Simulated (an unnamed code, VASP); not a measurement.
**Two plane-wave programs on SnSe**

```
Sn Se
1.0
     2.02793   -5.50741    0.00000
     2.02793    5.50741    0.00000
     0.00000    0.00000    4.87607
Sn Se
2 2
Direct
  0.88000 0.12000 0.25000
  0.12000 0.88000 0.75000
  0.64400 0.35600 0.25000
  0.35600 0.64400 0.75000
```

Alike in both runs: task single point; functional PBE; dispersion D3(BJ); k mesh 8 × 8 × 8; occupations gaussian, width 0.05 eV; no spin polarisation.

|  | VASP | unnamed code |
| --- | --- | --- |
| version | VASP 6.6.1 | unnamed code |
| potentials or method | VASP PAW PBE potentials, release 64 (Sn_d, Se) | scalar-relativistic, plane waves, PAW |
| plane-wave cutoff (eV) | 520 | 420 |
| valence electrons in the cell | 40 | 60 |

|  | VASP | unnamed code | unnamed code less VASP |
| --- | --- | --- | --- |
| gap on the k mesh at the Fermi level (eV) | 0.31 | 0.32 | +0.007 |
| least direct gap on the mesh (eV) | 0.78 | 0.78 | 0.000 |
| pressure (GPa) | -0.8 | -0.8 | -0.01 |
| traceless stress, the component that is largest in VASP (GPa) | 6.63 | 6.58 | -0.050 |
| rms of the force components (eV/Å) | 0.337 | 0.329 | -0.0082 |

Atom by atom the forces differ by 0.009 eV/Å (rms over components). VASP's potentials hold 40 valence electrons a cell and the unnamed code's 60, so a difference there can come from the potentials and not from the codes. The unnamed code's warnings: dispersion switch in reach.

Run times:

- unnamed code: 16 s of wall time on 1 thread (processor not recorded), started by `dft run input.yaml --threads 1 --pin off --max-ram 1228MiB --backend cpu --events-out ev --progress --plain --runs-dir out`.

Each time is that of a single run on a host shared with other jobs, which can slow it. A time includes anything else that the run computed. The unnamed code was a development build. These times show the scale of the cost.
